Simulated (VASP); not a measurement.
# Sr2SO in VASP: further runs

The runs below take Sr2SO through single point, with PBE0, PBE.

All numbers are computed with VASP 6.6.1; they aren't measurements. Logs are shortened: lines on timing, memory, paths and dates and some standing lists are left out, and cuts for length are marked.

**1. The cell of the first run**

It takes space group P4/mmm (No. 123, tetragonal). Conventional cell: a = 4.043 Å, b = 4.043 Å, c = 5.718 Å, α = 90.00°, β = 90.00°, γ = 90.00°. Sr (site symmetry 4/mmm) has 2 O at 2.86 Å and 4 S at 2.86 Å within 3.8 Å. Sr (site symmetry 4/mmm) has 2 S at 2.86 Å and 4 O at 2.86 Å within 3.8 Å. S (site symmetry 4/mmm) has 6 Sr at 2.86 Å within 3.8 Å. O (site symmetry 4/mmm) has 6 Sr at 2.86 Å within 3.8 Å.

**2. Single point, PBE0**

Contents of POSCAR:

```
Sr2SO
1.0
    4.0432370000      0.0000000000      0.0000000000
    0.0000000000      4.0432370000      0.0000000000
    0.0000000000      0.0000000000      5.7180000000
Sr S O
2 1 1
Direct
    0.5000000000      0.5000000000      0.5000000000
    0.0000000000      0.0000000000      0.0000000000
    0.0000000000      0.0000000000      0.5000000000
    0.5000000000      0.5000000000      0.0000000000
```

Contents of INCAR.step1:

```
SYSTEM = Sr2SO
ALGO = Normal
EDIFF = 1E-5
ENCUT = 520
GGA = PE
ISIF = 2
ISMEAR = -1
LASPH = .True.
LREAL = .False.
LWAVE = .True.
NBANDS = 24
NELM = 80
PREC = Accurate
SIGMA = 0.05
```

Contents of INCAR.step2:

```
SYSTEM = Sr2SO
AEXX = 0.25
ALGO = Normal
EDIFF = 1E-7
ENCUT = 520
GGA = PE
ISIF = 2
ISMEAR = -1
ISTART = 1
LASPH = .True.
LCHARG = .True.
LELF = .True.
LHFCALC = .True.
LREAL = .False.
LVHAR = .True.
LWAVE = .False.
NBANDS = 24
NELM = 80
PREC = Accurate
PRECFOCK = Normal
SIGMA = 0.05
```

Contents of KPOINTS:

```
k-points
0
Gamma
  4 4 3
  0 0 0
```

Potentials or basis: VASP PAW PBE potentials, release 64 (Sr_sv, S, O).

Started as:

```sh
$ cat potpaw_PBE.64/Sr_sv/POTCAR potpaw_PBE.64/S/POTCAR potpaw_PBE.64/O/POTCAR > POTCAR
$ cp INCAR.step1 INCAR
$ mpirun -np 1 vasp_std > vasp.out
$ cp INCAR.step2 INCAR
$ mpirun -np 1 vasp_std > vasp.out
```

OUTCAR:

```text
SYSTEM = Sr2SO
   AEXX = 0.25
   EDIFF = 1E-7
   ENCUT = 520
   GGA = PE
   ISIF = 2
   ISMEAR = -1
   ISTART = 1
   LASPH = .True.
   LHFCALC = .True.
   LREAL = .False.
   NELM = 80
   PREC = Accurate
   PRECFOCK = Normal

 ion  position               nearest neighbor table
   1  0.500  0.500  0.500-   4 2.86   4 2.86   3 2.86   3 2.86   3 2.86   3 2.86   2 4.04   2 4.04
                             2 4.04   2 4.04   2 4.04   2 4.04   2 4.04   2 4.04
   2  0.000  0.000  0.000-   3 2.86   3 2.86   4 2.86   4 2.86   4 2.86   4 2.86   1 4.04   1 4.04
                             1 4.04   1 4.04   1 4.04   1 4.04   1 4.04   1 4.04
   3  0.000  0.000  0.500-   2 2.86   2 2.86   1 2.86   1 2.86   1 2.86   1 2.86
   4  0.500  0.500  0.000-   1 2.86   1 2.86   2 2.86   2 2.86   2 2.86   2 2.86

  LATTYP: Found a simple tetragonal cell.
 ALAT       =     4.0432370000
 C/A-ratio  =     1.4142134137

  Lattice vectors:

 A1 = (   4.0432370000,   0.0000000000,   0.0000000000)
 A2 = (   0.0000000000,   4.0432370000,   0.0000000000)
 A3 = (   0.0000000000,   0.0000000000,   5.7180000000)

Analysis of symmetry for initial positions (statically):
=====================================================================
 Subroutine PRICEL returns:
 Original cell was already a primitive cell.

 Routine SETGRP: Setting up the symmetry group for a
 simple tetragonal supercell.

 Subroutine GETGRP returns: Found 16 space group operations
 (whereof 16 operations were pure point group operations)
 out of a pool of 16 trial point group operations.

The static configuration has the point symmetry D_4h.

Analysis of symmetry for dynamics (positions and initial velocities):
=====================================================================
 Subroutine PRICEL returns:
 Original cell was already a primitive cell.

 Routine SETGRP: Setting up the symmetry group for a
 simple tetragonal supercell.

 Subroutine GETGRP returns: Found 16 space group operations
 (whereof 16 operations were pure point group operations)
 out of a pool of 16 trial point group operations.

The dynamic configuration has the point symmetry D_4h.

 Subroutine INISYM returns: Found 16 space group operations
 (whereof 16 operations are pure point group operations),
 and found     1 'primitive' translations

----------------------------------------------------------------------------------------

[... 89 lines left out ...]
   ISIF   =      2    stress and relaxation
   ISYM   =      3    0-nonsym 1-usesym 2-fastsym
   POTIM  = 0.5000    time-step for ionic-motion
   TEBEG  =    0.0;   TEEND  =   0.0 temperature during run
   PSTRESS=    0.0 pullay stress
   NELECT =      32.0000    total number of electrons
   NUPDOWN=      -1.0000    fix difference up-down
   EMIN   =  10.00;   EMAX   =-10.00  energy-range for DOS
   EFERMI =   0.00;   METHOD = LEGACY
   ISMEAR =    -1;   SIGMA  =   0.05  broadening in eV -4-tet -1-fermi 0-gaus
   EFERMI_NEDOS =   21; number of points for ismear=-14 and -15
   IALGO  =     38    algorithm
   IMIX   =      1    mixing-type and parameters
     AMIX     =   0.40;   BMIX     =  1.00
     AMIX_MAG =   1.60;   BMIX_MAG =  1.00
  volume/ion in A,a.u.               =      23.37       157.70
  Fermi-wavevector in a.u.,A,eV,Ry     =   1.145225  2.164161 17.844574  1.311539
  Thomas-Fermi vector in A             =   2.281914
   LORBIT       =      0    0 simple, 1 ext, 2 COOP (PROOUT), +10 PAW based schemes
   GGA     = PE    functional components
   LHFCALC =     T    Hartree Fock is set to
   PRECFOCK=normal    Normal, Fast or Accurate (Low or Medium for compatibility)
   ENCUT4O =  -1.0   cutoff for four orbital integrals eV
   NKREDX  =     1    reduce k-point grid by
   NKREDY  =     1    reduce k-point grid by
   NKREDZ  =     1    reduce k-point grid by
   AEXX    =    0.2500 exact exchange contribution
   HFSCREEN=    0.0000 screening length (either q_TF or 0.3 A-1)
   HFSCREENC=   0.0000 screening length for correlation (either q_TF or 0.3 A-1)
   ENCUTFOCK=  -1.0 apply spherical cutoff to Coloumb kernel
   IVDW    =     0    specifies the selected vdW correction
   LEPSILON=     F    determine dielectric tensor
   LRPA    =     F    only Hartree local field effects (RPA)
 non-spin polarized calculation
  energy-cutoff  :      520.00
  volume of cell :       93.48
 maximum number of plane-waves:      2533
  NGX = 24; NGY = 24; NGZ = 32

 number of electron      31.9999994 magnetization

 Free energy of the ion-electron system (eV)
  ---------------------------------------------------
  ext. energy  EPLUGINS =         0.00000000
  ---------------------------------------------------
  free energy    TOTEN  =       -25.77999833 eV

  energy without entropy =      -25.77999833  energy(sigma->0) =      -25.77999833

 E-fermi :   1.6465     XC(G=0):  -7.1962

 val. band max:        0.5435802173   @ k =   0.0000   0.0000   0.0000
 cond. band min:       4.6876577229   @ k =   0.0000   0.0000   0.0000
 fundamental gap:      4.1440775057
 Fermi energy:         1.6464633962

 k-point     1 :       0.0000    0.0000    0.0000
  band No.  band energies     occupation
      1     -35.1111      2.00000
      2     -35.0449      2.00000
      3     -16.1652      2.00000
      4     -15.8988      2.00000
      5     -15.8988      2.00000
      6     -15.6774      2.00000
[... 313 lines left out ...]
     23      10.3277      0.00000
     24      11.5087      0.00000

------------------------ aborting loop because EDIFF is reached ----------------------------------------

  FORCE on cell =-STRESS in cart. coord.  units (eV):
  Direction    XX          YY          ZZ          XY          YZ          ZX
  --------------------------------------------------------------------------------------
  -------------------------------------------------------------------------------------
  Total       -0.6620171     -0.6620171     -0.5795884      0.0000000      0.0000000     -0.0000000
  in kB      -11.3469001    -11.3469001     -9.9340821      0.0000000      0.0000000     -0.0000000
  external PRESSURE =     -10.8759608 kB  Pullay stress =       0.0000000 kB

 VOLUME and BASIS-vectors are now :
 -----------------------------------------------------------------------------
  energy-cutoff  :      520.00
  volume of cell :       93.48
      direct lattice vectors                 reciprocal lattice vectors
     4.043237000  0.000000000  0.000000000     0.247326585  0.000000000  0.000000000
     0.000000000  4.043237000  0.000000000     0.000000000  0.247326585  0.000000000
     0.000000000  0.000000000  5.718000000     0.000000000  0.000000000  0.174886324

 POSITION                                       TOTAL-FORCE (eV/Angst)
 -----------------------------------------------------------------------------------
      2.02162      2.02162      2.85900         0.000000      0.000000      0.000000
      0.00000      0.00000      0.00000         0.000000      0.000000      0.000000
      0.00000      0.00000      2.85900         0.000000      0.000000      0.000000
      2.02162      2.02162      0.00000         0.000000      0.000000      0.000000
 -----------------------------------------------------------------------------------
    total drift:                                0.000000     -0.000000     -0.000000

  FREE ENERGIE OF THE ION-ELECTRON SYSTEM (eV)
  ---------------------------------------------------
  free  energy   TOTEN  =       -25.7799983280 eV

  energy  without entropy=      -25.7799983280  energy(sigma->0) =      -25.77999833
```

Wall time 68 min (1 thread of Intel Xeon 8259CL, shared host); peak memory 0.21 GiB.

Results:

```yaml
Free_energy: -25.7800 eV
Pressure: -1.1 GPa
Band_gap_on_the_k_mesh: 4.14 eV
```

Caveat: the PAW data sets were made with another functional, which shifts forces and pressure a little. A k mesh can miss the band edges.

**3. Single point, PBE**

Contents of INCAR:

```
PREC = Accurate
ENCUT = 600
EDIFF = 1E-6
ISMEAR = 1
SIGMA = 0.1
LREAL = False
LASPH = True
NELM = 120
ALGO = Normal
ISIF = 2
LWAVE = False
LCHARG = False
GGA = PE
NBANDS = 24
GGA_COMPAT = False
```

Contents of KPOINTS:

```
regular mesh
0
Gamma
  5 5 4
```

Contents of POSCAR:

```
Sr2SO
1.0
    4.0432370000      0.0000000000      0.0000000000
    0.0000000000      4.0432370000      0.0000000000
    0.0000000000      0.0000000000      5.7180000000
Sr S O
2 1 1
Direct
    0.5033600000      0.4973510000      0.5025850000
   -0.0109850000     -0.0089070000     -0.0004380000
    0.0068650000      0.0013760000      0.4993430000
    0.4957450000      0.4943030000     -0.0009230000
```

Potentials or basis: VASP PAW PBE potentials, release 64 (Sr_sv, S, O).

Started as:

```sh
$ cat potpaw_PBE.64/Sr_sv/POTCAR potpaw_PBE.64/S/POTCAR potpaw_PBE.64/O/POTCAR > POTCAR
$ mpirun -np 1 vasp_std > vasp.out
```

OUTCAR:

```text
PREC = Accurate
   ENCUT = 600
   EDIFF = 1E-6
   ISMEAR = 1
   LREAL = False
   LASPH = True
   NELM = 120
   ISIF = 2
   GGA = PE

 ion  position               nearest neighbor table
   1  0.503  0.497  0.503-   3 2.84   4 2.84   3 2.86   3 2.86   4 2.88   3 2.88   2 3.99   2 4.01
                             2 4.02   2 4.04   2 4.05   2 4.07   2 4.07   2 4.10
   2  0.989  0.991  1.000-   4 2.83   4 2.85   3 2.86   3 2.86   4 2.87   4 2.89   1 3.99   1 4.01
                             1 4.02   1 4.04   1 4.05   1 4.07   1 4.07   1 4.10
   3  0.007  0.001  0.499-   1 2.84   1 2.86   2 2.86   1 2.86   2 2.86   1 2.88
[... 852 lines left out ...]
  -------------------------------------------------------------------------------------
  Total       -0.0198831     -0.0102936      0.0264348      0.0135481      0.0041311      0.0072144
  in kB       -0.3407937     -0.1764309      0.4530898      0.2322137      0.0708062      0.1236538
  external PRESSURE =      -0.0213783 kB  Pullay stress =       0.0000000 kB

 VOLUME and BASIS-vectors are now :
 -----------------------------------------------------------------------------
  energy-cutoff  :      600.00
  volume of cell :       93.48
      direct lattice vectors                 reciprocal lattice vectors
     4.043237000  0.000000000  0.000000000     0.247326585  0.000000000  0.000000000
     0.000000000  4.043237000  0.000000000     0.000000000  0.247326585  0.000000000
     0.000000000  0.000000000  5.718000000     0.000000000  0.000000000  0.174886324

 POSITION                                       TOTAL-FORCE (eV/Angst)
 -----------------------------------------------------------------------------------
      2.03520      2.01091      2.87378        -0.006252      0.051124      0.005462
      3.99882      4.00722      5.71550         0.010999      0.002412      0.029757
      0.02776      0.00556      2.85524        -0.088689     -0.094988      0.007757
      2.00441      1.99858      5.71272         0.083943      0.041452     -0.042976
 -----------------------------------------------------------------------------------
    total drift:                                0.000120      0.000147      0.000108

  FREE ENERGIE OF THE ION-ELECTRON SYSTEM (eV)
  ---------------------------------------------------
  free  energy   TOTEN  =       -21.2205110359 eV

  energy  without entropy=      -21.2213379670  energy(sigma->0) =      -21.22078668
```

OSZICAR:

```text
N       E                     dE             d eps       ncg     rms          rms(c)
DAV:   1     0.192387360338E+03    0.19239E+03   -0.16954E+04  2448   0.138E+03
DAV:   2    -0.981632115720E+01   -0.20220E+03   -0.18840E+03  3144   0.276E+02
DAV:   3    -0.235122371276E+02   -0.13696E+02   -0.13588E+02  3984   0.638E+01
DAV:   4    -0.239501061648E+02   -0.43787E+00   -0.43731E+00  3520   0.975E+00
DAV:   5    -0.239568902142E+02   -0.67840E-02   -0.67837E-02  3568   0.120E+00    0.230E+01
DAV:   6    -0.214839923290E+02    0.24729E+01   -0.13879E+01  2944   0.161E+01    0.198E+01
DAV:   7    -0.212242752917E+02    0.25972E+00   -0.17199E+00  3008   0.655E+00    0.122E+01
DAV:   8    -0.212182712852E+02    0.60040E-02   -0.30281E-01  3176   0.372E+00    0.803E-01
DAV:   9    -0.212181115854E+02    0.15970E-03   -0.33372E-02  3240   0.965E-01    0.339E-01
DAV:  10    -0.212197943190E+02   -0.16827E-02   -0.42766E-03  3128   0.366E-01    0.169E-01
DAV:  11    -0.212204635931E+02   -0.66927E-03   -0.18527E-03  3200   0.214E-01    0.762E-02
DAV:  12    -0.212205200447E+02   -0.56452E-04   -0.40546E-04  2976   0.109E-01    0.443E-02
DAV:  13    -0.212205097317E+02    0.10313E-04   -0.47038E-05  3176   0.377E-02    0.205E-02
DAV:  14    -0.212205111902E+02   -0.14585E-05   -0.20465E-05  3168   0.199E-02    0.478E-03
DAV:  15    -0.212205110359E+02    0.15437E-06   -0.82661E-07  2440   0.519E-03
   1 F= -.21220511E+02 E0= -.21220787E+02  d E =0.826931E-03
```

Wall time 2.3 min (1 thread of Intel Xeon 8481C, shared host); peak memory 0.3 GiB.

What came out:

| Quantity | Value |
| --- | --- |
| Free energy | -21.2205 eV |
| Pressure | 0.0 GPa |
| Largest force | 0.130 eV/Å |
| Band gap on the k mesh | 2.20 eV |

Forces in eV/Å, atoms in the order of the input:
```
Sr  -0.006  0.051  0.005
Sr   0.011  0.002  0.030
S   -0.089 -0.095  0.008
O    0.084  0.041 -0.043
```

A k mesh can miss the band edges.

**4. Single point, PBE**

Contents of INCAR:

```
SYSTEM = Sr2SO
PREC     = Accurate       ! precision mode
ENCUT    = 600            ! plane-wave cutoff, eV
EDIFF    = 1E-6           ! SCF threshold, eV
ISMEAR   = 1              ! smearing method
SIGMA    = 0.1            ! smearing width, eV
LREAL    = .False.        ! projectors in reciprocal space
LASPH    = .True.         ! aspherical terms in the spheres
NELM     = 120            ! most SCF steps
ALGO     = Normal         ! electronic algorithm
ISIF     = 2              ! what is computed and relaxed
LWAVE    = .False.        ! write WAVECAR
LCHARG   = .False.        ! write CHGCAR
GGA      = PE             ! functional
NBANDS   = 24             ! bands
GGA_COMPAT= .False.
```

Contents of KPOINTS:

```
Automatic mesh
0
Gamma
  5 5 4
  0 0 0
```

POSCAR is that of step 3.

Started as:

```sh
$ cat potpaw_PBE.64/Sr_sv/POTCAR potpaw_PBE.64/S/POTCAR potpaw_PBE.64/O/POTCAR > POTCAR
$ mpirun -np 1 vasp_std > vasp.out
```

Wall time 2.4 min (1 thread of Intel Xeon 8481C, shared host); peak memory 0.3 GiB.

Results (log left out):

```
Free energy            : -21.2205 eV
Pressure               : 0.0 GPa
Largest force          : 0.130 eV/Å
Band gap on the k mesh : 2.20 eV
```

Forces in eV/Å, atoms in the order of the input:
```
Sr  -0.006  0.051  0.005
Sr   0.011  0.002  0.030
S   -0.089 -0.095  0.008
O    0.084  0.041 -0.043
```

Levels at points of the mesh, in eV from the valence-band top:
```tsv
k point	band 14	band 15	band 16	band 17	band 18	band 19
(0.00, 0.00, 0.00)	-0.04	0.00	0.00	2.20	2.90	4.60
(0.00, 0.00, 0.50)	-0.80	-0.10	-0.10	2.55	4.07	4.22
```

A k mesh can miss the band edges.
